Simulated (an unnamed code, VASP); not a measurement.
# W: VASP beside the unnamed code

```
W
1.0
     2.79376    0.00000    0.00000
    -1.39688    2.41947    0.00000
     0.00000    0.00000    9.85379
W
4
Cartesian
  -1.3969 2.4195 0.0000
  1.3969 2.4195 4.9269
  0.0000 1.6130 2.4634
  1.3969 0.8065 7.3903
```

Alike in both runs: functional revPBE; k mesh 13 × 13 × 4; occupations fermi-dirac, width 0.1 eV; no spin polarisation.

The unnamed code relaxed the structure, and its values are those at the end. VASP's run is a single point on that final structure, the one shown.

|  | VASP | unnamed code |
| --- | --- | --- |
| version | VASP 6.6.1 | unnamed code |
| potentials or method | VASP PAW PBE potentials, release 64 (W_sv) | plane waves (420 eV) with PAW, scalar-relativistic |
| plane-wave cutoff (eV) | 520 | 420 |
| valence electrons in the cell | 56 | 56 |

```tsv
	VASP	unnamed code	unnamed code less VASP
pressure (GPa)	0.4	0.0	-0.42
```

VASP's potentials were made for PBE, not for revPBE.

Neither program's run includes spin-orbit coupling.

How long it took:

|  | VASP | unnamed code |
| --- | --- | --- |
| wall time | not given | 17 s |
| run on | 1 core | 2 threads |
| processor | Intel Xeon 6975P-C (Granite Rapids) | Arm Neoverse V2 |
| launch command | `mpirun -np 1 vasp_std > vasp.out` | not recorded |

Each run was timed once on a host shared with other jobs, which can slow it. The unnamed code's time covers its whole relaxation, of 7 steps. The unnamed code was a development build.
